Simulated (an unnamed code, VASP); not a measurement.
**Two plane-wave programs on ZrO2**

File POSCAR:

```
ZrO2
1.0
    3.5961000000      0.0000000000      0.0000000000
    0.0000000000      3.5961000000      0.0000000000
    0.0000000000      0.0000000000      5.1770000000
Zr O
2 4
Direct
    0.0000000000      0.0000000000      0.0000000000
    0.5000000000      0.5000000000      0.5000000000
    0.0000000000      0.5000000000      0.2030000000
    0.0000000000      0.5000000000      0.7030000000
    0.5000000000      0.0000000000      0.2970000000
    0.5000000000      0.0000000000      0.7970000000
```

Contents of INCAR.step1:

```
  PREC = Accurate
  ENCUT = 660
  ISMEAR = 0
  SIGMA = 0.02
  LREAL = False
  LASPH = True
  NELM = 120
  GGA = PE
  ALGO = Normal
  EDIFF = 1E-5
  LWAVE = True
  LCHARG = False
  GGA_COMPAT = False
  IBRION = 2
  ISIF = 3
  EDIFFG = -0.005
  NELMIN = 4
  NSW = 100
```

Contents of INCAR.step2:

```
  PREC = Accurate
  ENCUT = 660
  EDIFF = 1E-7
  ISMEAR = 0
  SIGMA = 0.02
  LREAL = False
  LASPH = True
  NELM = 120
  ALGO = Normal
  ISIF = 3
  LWAVE = False
  LCHARG = False
  METAGGA = R2SCAN
  LMIXTAU = True
  IBRION = 2
  NSW = 100
  EDIFFG = -0.005
  ISTART = 1
  GGA_COMPAT = False
  NELMIN = 4
```

Contents of KPOINTS:

```
Automatic mesh
0
Gamma
  6 6 6
```

Input for the unnamed code:

```yaml
crystal:
  lattice:
    - [3.5961, 0.0, 0.0]
    - [0.0, 3.5961, 0.0]
    - [0.0, 0.0, 5.177]
  atoms:
    - { symbol: Zr, position: [0.0, 0.0, 0.0] }
    - { symbol: Zr, position: [0.5, 0.5, 0.5] }
    - { symbol: O, position: [0.0, 0.5, 0.203] }
    - { symbol: O, position: [0.0, 0.5, 0.703] }
    - { symbol: O, position: [0.5, 0.0, 0.297] }
    - { symbol: O, position: [0.5, 0.0, 0.797] }
basis:
  ecutwfc: 500
kpoints:
  mp_grid: { grid: [6, 6, 6] }
hamiltonian:
  xc: r2scan
scf:
  occupations: { method: gaussian, width: 0.02 }
output:
  forces: true
  stress: true
  eigenvalues: true
  write_density: true
  write_potential: true
  elf: true
  volumetric_format: npy
relax:
  adjacent_minimum: "off"
  f_tol: 0.005
  max_steps: 80
  cell: { stress_tol: 0.05 }
```

Alike in both runs: task relaxation of cell and atoms; functional r2SCAN; k mesh 6 × 6 × 6; occupations gaussian, width 0.02 eV; no spin polarisation.

```csv
,VASP,unnamed code
version,VASP 6.6.1,unnamed code
potentials or method,"VASP PAW PBE potentials, release 64 (Zr_sv, O)","scalar-relativistic, plane waves, PAW"
plane-wave cutoff (eV),660,500
valence electrons in the cell,48,48
```

The unnamed code gave:

| Item | Value |
| --- | --- |
| gap on the k mesh at the Fermi level, each at its own relaxed structure (eV) | 4.62 |
| relaxed volume (Å³/atom) | 11.30 |
| relaxed length of the cell vector where the two differ most in proportion (Å) | 5.228 |

Question: What did VASP give for the same quantities?

Answer: gap on the k mesh at the Fermi level, each at its own relaxed structure (eV): 4.60; relaxed volume (Å³/atom): 11.29; relaxed length of the cell vector where the two differ most in proportion (Å): 5.220.

VASP's potentials were made for PBE, not for r2SCAN.

Wall times: r2SCAN cell relaxation in the unnamed code, 13 s on 2 threads of AMD EPYC 9R45 (Zen 5). Each time covers all that its run computed. The hosts were shared, so the times are rough. The unnamed code was a development build.
